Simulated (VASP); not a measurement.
Input of a VASP 6.6.1 run:

Contents of INCAR:

```
SYSTEM = NaH
ALGO     = Normal         ! electronic algorithm
EDIFF    = 1E-6           ! SCF threshold, eV
ENCUT    = 520            ! plane-wave cutoff, eV
GGA      = CA             ! functional
ISIF     = 2              ! what is computed and relaxed
ISMEAR   = 0              ! smearing method
LASPH    = .True.         ! aspherical terms in the spheres
LCHARG   = .False.        ! write CHGCAR
LREAL    = .False.        ! projectors in reciprocal space
LWAVE    = .False.        ! write WAVECAR
NBANDS   = 11             ! bands
NELM     = 80             ! most SCF steps
PREC     = Accurate       ! precision mode
SIGMA    = 0.05           ! smearing width, eV
```

Contents of KPOINTS:

```
k-points
0
Gamma
  12 12 12
  0 0 0
```

Contents of POSCAR:

```
NaH
1.0
    3.0537949407      0.5777449888      0.5777449888
    0.5777449888      3.0537949407      0.5777449888
    0.5777449888      0.5777449888      3.0537949407
Na H
1 1
Direct
    0.0000000000      0.0000000000      0.0000000000
    0.5000000000      0.5000000000      0.5000000000
```

Potentials or basis: VASP PAW LDA potentials, release 64 (Na_pv, H).

Launch:

```bash
$ cat potpaw_LDA.64/Na_pv/POTCAR potpaw_LDA.64/H/POTCAR > POTCAR
$ mpirun -np 1 vasp_std > vasp.out
```

Task: Estimate the band gap on the k mesh.

Result: 3.06 eV (least direct gap 4.41 eV).

Task: Estimate the pressure.

Result: -0.2 GPa.

Stress tensor (GPa, compression positive):
```
-0.22  1.88  1.88
 1.88 -0.22  1.88
 1.88  1.88 -0.22
```

 A k mesh can miss the band edges.

Timing: the LDA single point behind this (2 atoms in its input) took 20 s of wall time on one MPI rank of Intel Xeon Platinum 8259CL (Skylake/Cascade Lake). The host was shared, so the time is rough.
